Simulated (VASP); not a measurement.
# InSb (F-43m) in VASP: electric field gradients with PBE

Aim: the electric field gradients of InSb with PBE.

All numbers are computed with VASP 6.6.1; they aren't measurements. Logs are shortened: lines on timing, memory, paths and dates and some standing lists are left out, and cuts for length are marked.

**1. The cell of the first run**

It takes space group F-43m (No. 216, cubic). Conventional cell: a = 6.478 Å, b = 6.478 Å, c = 6.478 Å, α = 90.00°, β = 90.00°, γ = 90.00°. Within 3.7 Å of In (site symmetry -43m) lie 4 Sb at 2.81 Å. Sb (site symmetry -43m) has 4 In at 2.81 Å within 3.7 Å.

**2. Electric field gradients, PBE, non-collinear spin, zero start, spin-orbit coupling**

Contents of INCAR:

```
SYSTEM = InSb
PREC = Accurate ; ENCUT = 520
EDIFF = 1E-8 ; ISMEAR = -1
SIGMA = 0.03 ; LREAL = .FALSE.
LASPH = .TRUE. ; NELM = 150
ALGO = Normal ; ISIF = 2
LWAVE = .FALSE. ; LCHARG = .FALSE.
LNONCOLLINEAR = .TRUE. ; MAGMOM = 0 0 0 0 0 0
LORBIT = 11 ; LSORBIT = .TRUE.
GGA_COMPAT = .FALSE. ; LORBMOM = .TRUE.
GGA = PE ; LEFG = .TRUE.
NBANDS = 30
```

Contents of KPOINTS:

```
Automatic mesh
0
G
  10 10 10
  0 0 0
```

Contents of POSCAR:

```
InSb
1.0
    0.0000000000      3.2391000000      3.2391000000
    3.2391000000      0.0000000000      3.2391000000
    3.2391000000      3.2391000000      0.0000000000
In Sb
1 1
Direct
    0.0000000000      0.0000000000      0.0000000000
    0.7500000000      0.7500000000      0.7500000000
```

Potentials or basis: VASP PAW PBE potentials, release 64 (In_d, Sb).

The run is started by

```bash
> cat potpaw_PBE.64/In_d/POTCAR potpaw_PBE.64/Sb/POTCAR > POTCAR
> mpirun -np 1 vasp_ncl > vasp.out
```

OUTCAR:

```text
SYSTEM = InSb
   PREC = Accurate
   ENCUT = 520
   EDIFF = 1E-8
   ISMEAR = -1
   LREAL = .FALSE.
   LASPH = .TRUE.
   NELM = 150
   ISIF = 2
   LNONCOLLINEAR = .TRUE.
   LORBIT = 11
   LSORBIT = .TRUE.
   GGA = PE

 ion  position               nearest neighbor table
   1  0.000  0.000  0.000-   2 2.81   2 2.81   2 2.81   2 2.81
   2  0.750  0.750  0.750-   1 2.81   1 2.81   1 2.81   1 2.81

  LATTYP: Found a face centered cubic cell.
 ALAT       =     6.4782000000

  Lattice vectors:

 A1 = (   0.0000000000,   3.2391000000,   3.2391000000)
 A2 = (   3.2391000000,   0.0000000000,   3.2391000000)
 A3 = (   3.2391000000,   3.2391000000,   0.0000000000)

Analysis of symmetry for initial positions (statically):
=====================================================================
 Subroutine PRICEL returns:
 Original cell was already a primitive cell.

 Routine SETGRP: Setting up the symmetry group for a
 face centered cubic supercell.

 Subroutine GETGRP returns: Found 24 space group operations
 (whereof 24 operations were pure point group operations)
 out of a pool of 48 trial point group operations.

The static configuration has the point symmetry T_d .

Analysis of symmetry for dynamics (positions and initial velocities):
=====================================================================
 Subroutine PRICEL returns:
 Original cell was already a primitive cell.

 Routine SETGRP: Setting up the symmetry group for a
 face centered cubic supercell.

 Subroutine GETGRP returns: Found 24 space group operations
 (whereof 24 operations were pure point group operations)
 out of a pool of 48 trial point group operations.

The dynamic configuration has the point symmetry T_d .

Analysis of structural, dynamic, and magnetic symmetry:
=====================================================================
 Subroutine PRICEL returns:
 Original cell was already a primitive cell.

 Routine SETGRP: Setting up the symmetry group for a
 face centered cubic supercell.

 Subroutine GETGRP returns: Found 24 space group operations
 (whereof 24 operations were pure point group operations)
 out of a pool of 48 trial point group operations.

The overall configuration has the point symmetry T_d .

 Subroutine INISYM returns: Found 24 space group operations
 (whereof 24 operations are pure point group operations),
 and found     1 'primitive' translations

----------------------------------------------------------------------------------------

                                     Primitive cell

  volume of cell :      67.9678

  direct lattice vectors                    reciprocal lattice vectors
     0.000000000  3.239100000  3.239100000    -0.154363867  0.154363867  0.154363867
     3.239100000  0.000000000  3.239100000     0.154363867 -0.154363867  0.154363867
     3.239100000  3.239100000  0.000000000     0.154363867  0.154363867 -0.154363867

  length of vectors
     4.580779150  4.580779150  4.580779150     0.267366060  0.267366060  0.267366060

  position of ions in fractional coordinates (direct lattice)
     0.000000000  0.000000000  0.000000000
     0.750000000  0.750000000  0.750000000

  ion indices of the primitive-cell ions
   primitive index   ion index
                 1           1
                 2           2

----------------------------------------------------------------------------------------

 KPOINTS: Automatic mesh

Automatic generation of k-mesh.
 Grid dimensions read from file:
 generate k-points for:   10   10   10

 Generating k-lattice:

  Cartesian coordinates                     Fractional coordinates (reciprocal lattice)
    -0.015436387  0.015436387  0.015436387     0.100000000  0.000000000  0.000000000
     0.015436387 -0.015436387  0.015436387     0.000000000  0.100000000  0.000000000
[... 920 lines left out ...]
  external PRESSURE =      31.4838910 kB  Pullay stress =       0.0000000 kB

 VOLUME and BASIS-vectors are now :
 -----------------------------------------------------------------------------
  energy-cutoff  :      520.00
  volume of cell :       67.97
      direct lattice vectors                 reciprocal lattice vectors
     0.000000000  3.239100000  3.239100000    -0.154363867  0.154363867  0.154363867
     3.239100000  0.000000000  3.239100000     0.154363867 -0.154363867  0.154363867
     3.239100000  3.239100000  0.000000000     0.154363867  0.154363867 -0.154363867

 POSITION                                       TOTAL-FORCE (eV/Angst)
 -----------------------------------------------------------------------------------
      0.00000      0.00000      0.00000         0.000000      0.000000      0.000000
      4.85865      4.85865      4.85865        -0.000000     -0.000000      0.000000
 -----------------------------------------------------------------------------------
    total drift:                               -0.000000     -0.000000     -0.000000

  FREE ENERGIE OF THE ION-ELECTRON SYSTEM (eV)
  ---------------------------------------------------
  free  energy   TOTEN  =        -7.0073872725 eV

  energy  without entropy=       -7.0072840998  energy(sigma->0) =       -7.00733569

 Electric field gradients (V/A^2)
---------------------------------------------------------------------
 ion       V_xx      V_yy      V_zz      V_xy      V_xz      V_yz
---------------------------------------------------------------------
   1       0.000     0.000     0.000     0.001     0.001     0.001
   2       0.000     0.000     0.000    -0.000    -0.000    -0.000
---------------------------------------------------------------------

 Electric field gradients after diagonalization (V/A^2)
 (convention: |V_zz| > |V_xx| > |V_yy|)
----------------------------------------------------------------------
 ion       V_xx      V_yy      V_zz     asymmetry (V_yy - V_xx)/ V_zz
----------------------------------------------------------------------
   1      -0.001    -0.001     0.003       0.000
   2       0.000     0.000    -0.000       0.000
----------------------------------------------------------------------

           NMR quadrupolar parameters

 Cq : quadrupolar parameter    Cq=e*Q*V_zz/h
 eta: asymmetry parameters     (V_yy - V_xx)/ V_zz
 Q  : nuclear electric quadrupole moment in mb (millibarn)
----------------------------------------------------------------------
 ion       Cq(MHz)       eta       Q (mb)
----------------------------------------------------------------------
   1       0.000       0.000       1.000
   2      -0.000       0.000       1.000
----------------------------------------------------------------------

 orbital moment (x)

 # of ion     p       d       tot
 ----------------------------------------
  1        -0.000   0.000   0.000
  2         0.000  -0.000   0.000
 ----------------------------------------
            0.000   0.000   0.000

 orbital moment (y)

 # of ion     p       d       tot
 ----------------------------------------
  1         0.000   0.000   0.000
  2         0.000  -0.000   0.000
 ----------------------------------------
            0.000   0.000   0.000

 orbital moment (z)

 # of ion     p       d       tot
 ----------------------------------------
  1         0.000  -0.000  -0.000
  2         0.000   0.000   0.000
 ----------------------------------------
            0.000  -0.000  -0.000

 Spin-Orbit-Coupling matrix elements

 Ion:    1  E_soc:     -0.0760959
 l=   1
     0.0000000    -0.0062877    -0.0062877
    -0.0062877     0.0000000    -0.0062877
    -0.0062877    -0.0062877     0.0000000
 l=   2
     0.0000000    -0.0012673     0.0000000    -0.0012673    -0.0051277
    -0.0012673     0.0000000    -0.0038458    -0.0012673    -0.0012819
     0.0000000    -0.0038458     0.0000000    -0.0038458     0.0000000
    -0.0012673    -0.0012673    -0.0038458     0.0000000    -0.0012819
    -0.0051277    -0.0012819     0.0000000    -0.0012819     0.0000000
 l=   3
     0.0000000     0.0000000     0.0000000     0.0000000     0.0000000     0.0000000     0.0000000
     0.0000000     0.0000000     0.0000000     0.0000000     0.0000000     0.0000000     0.0000000
     0.0000000     0.0000000     0.0000000     0.0000000     0.0000000     0.0000000     0.0000000
     0.0000000     0.0000000     0.0000000     0.0000000     0.0000000     0.0000000     0.0000000
     0.0000000     0.0000000     0.0000000     0.0000000     0.0000000     0.0000000     0.0000000
     0.0000000     0.0000000     0.0000000     0.0000000     0.0000000     0.0000000     0.0000000
     0.0000000     0.0000000     0.0000000     0.0000000     0.0000000     0.0000000     0.0000000

 Ion:    2  E_soc:     -0.1292776
 l=   1
     0.0000000    -0.0214561    -0.0214561
    -0.0214561     0.0000000    -0.0214561
    -0.0214561    -0.0214561     0.0000000
 l=   2
     0.0000000    -0.0000334     0.0000000    -0.0000334    -0.0000568
    -0.0000334     0.0000000    -0.0000426    -0.0000334    -0.0000142
     0.0000000    -0.0000426     0.0000000    -0.0000426     0.0000000
    -0.0000334    -0.0000334    -0.0000426     0.0000000    -0.0000142
    -0.0000568    -0.0000142     0.0000000    -0.0000142     0.0000000
 l=   3
     0.0000000     0.0000000     0.0000000     0.0000000     0.0000000     0.0000000     0.0000000
     0.0000000     0.0000000     0.0000000     0.0000000     0.0000000     0.0000000     0.0000000
     0.0000000     0.0000000     0.0000000     0.0000000     0.0000000     0.0000000     0.0000000
     0.0000000     0.0000000     0.0000000     0.0000000     0.0000000     0.0000000     0.0000000
     0.0000000     0.0000000     0.0000000     0.0000000     0.0000000     0.0000000     0.0000000
     0.0000000     0.0000000     0.0000000     0.0000000     0.0000000     0.0000000     0.0000000
     0.0000000     0.0000000     0.0000000     0.0000000     0.0000000     0.0000000     0.0000000

 total charge

# of ion       s       p       d       tot
------------------------------------------
    1        0.873   0.718   9.865  11.455
    2        1.135   1.341   0.020   2.496
--------------------------------------------------
tot          2.008   2.058   9.885  13.951

 magnetization (x)

# of ion       s       p       d       tot
------------------------------------------
    1       -0.000   0.000   0.000   0.000
    2        0.000   0.000   0.000   0.000
--------------------------------------------------
tot         -0.000   0.000   0.000   0.000

 magnetization (y)

# of ion       s       p       d       tot
------------------------------------------
    1       -0.000  -0.000   0.000  -0.000
    2        0.000   0.000   0.000   0.000
--------------------------------------------------
tot         -0.000  -0.000   0.000  -0.000

 magnetization (z)

# of ion       s       p       d       tot
------------------------------------------
    1        0.000  -0.000  -0.000  -0.000
    2       -0.000  -0.000   0.000  -0.000
--------------------------------------------------
tot         -0.000  -0.000  -0.000  -0.000
```

Wall time 7.2 min (1 thread of AMD EPYC 7R13 (Zen 3), shared host); peak memory 0.48 GiB.

What came out:

```
Free energy                                           : -7.0074 eV
Pressure                                              : 3.1 GPa
Net moment                                            : 0.00 μB per cell
Largest electric field gradient by atom               : under 0.05 V/Å² on every atom
Valence electrons inside the program's atomic spheres : In 11.46; Sb 2.50
```

Moments on the atoms (μB; x, y, z):
```
In  0.00 0.00 0.00
Sb  0.00 0.00 0.00
```

Caveat: the cell stands under pressure.
